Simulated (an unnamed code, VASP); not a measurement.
**Two plane-wave programs on As**

```
CELL_PARAMETERS angstrom
2.70368 0.00000 0.00000
0.00000 2.70368 0.00000
0.00000 0.00000 5.40736
ATOMIC_POSITIONS crystal
As 0.41749 0.48464 0.24297
As 0.58251 0.51536 0.75703
```

Alike in both runs: task single point; functional PBE-based screened hybrid with a share of 0.1 of exact exchange and HFSCREEN = 0.2; k mesh 5 × 5 × 3; occupations fermi-dirac, width 0.05 eV; no spin polarisation.

```csv
,VASP,unnamed code
version,VASP 6.6.1,unnamed code
potentials or method,"VASP PAW PBE potentials, release 64 (As)",unnamed-code PAW
plane-wave cutoff (eV),520,420
valence electrons in the cell,10,30
```

The unnamed code gave:

* gap on the k mesh at the Fermi level (eV): none
* pressure (GPa): 0.7
* traceless stress, the component that is largest in VASP (GPa): -6.61
* rms of the force components (eV/Å): 0.163

Which values does VASP return?

gap on the k mesh at the Fermi level (eV): none; pressure (GPa): 0.6; traceless stress, the component that is largest in VASP (GPa): -6.59; rms of the force components (eV/Å): 0.163.

VASP's potentials were made for PBE, not for PBE-based screened hybrid. Atom by atom the forces differ by 0.001 eV/Å (rms over components). A gap of «none» marks a metal or a gap that the smearing closes. VASP's potentials hold 10 valence electrons a cell and the unnamed code's 30, so a difference there can come from the potentials and not from the codes.

The k mesh is coarse, so the values compare programs but aren't converged.

How long it took:

- unnamed code: 14 s of wall time on 1 NVIDIA H100 GPU, with 2 threads of an AMD EPYC 7R13 (Zen 3).

Each run was timed once on a host shared with other jobs, which can slow it. A run may also have computed things that aren't shown. The unnamed code was a development build.
